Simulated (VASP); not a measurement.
The system is SiC.

```
Si C
1.0
     3.11617    0.00000    0.00000
    -1.55808    2.69868    0.00000
     0.00000    0.00000   10.20317
Si C
4 4
Direct
  0.00000 0.00000 0.18789
  0.00000 0.00000 0.68789
  0.33333 0.66667 0.43784
  0.66667 0.33333 0.93784
  0.00000 0.00000 0.00046
  0.00000 0.00000 0.50046
  0.33333 0.66667 0.24980
  0.66667 0.33333 0.74980
```

Base run:

| Quantity | Value |
| --- | --- |
| Program | VASP 6.6.1 |
| Functional | revPBE |
| Dispersion | D3(BJ) |
| Potentials or basis | VASP PAW PBE potentials, release 64 (Si, C) |
| Cutoff | 520 eV |
| k mesh | 10 × 10 × 3 |
| Occupations | fermi-dirac, width 0.05 eV |
| Spin | no spin polarisation |

Its results: band gap on the k mesh 2.23 eV (least direct gap 3.33 eV); pressure -11.2 GPa; largest force 0.006 eV/Å.

Question: The run is repeated on the same cell with these changes: functional from revPBE to r2SCAN; dispersion from D3(BJ) to none. What comes out?

Answer: Band gap on the k mesh 2.59 eV (least direct gap 3.76 eV); pressure -8.1 GPa; largest force 0.012 eV/Å.

Several settings changed at once.

Caveats: the cell stands under tension; the PAW data sets were made with another functional, which shifts forces and pressure a little.

A k mesh can miss the band edges.

Wall-clock times with 8 atoms in the input: revPBE+D3(BJ) single point, 43 s; r2SCAN single point, 2.6 min. They ran on one MPI rank of Intel Xeon Platinum 8375C (Ice Lake). Launch command: `mpirun -np 1 vasp_std > vasp.out`. This isn't a like-for-like benchmark. The hosts were shared with other jobs, which can slow a run.
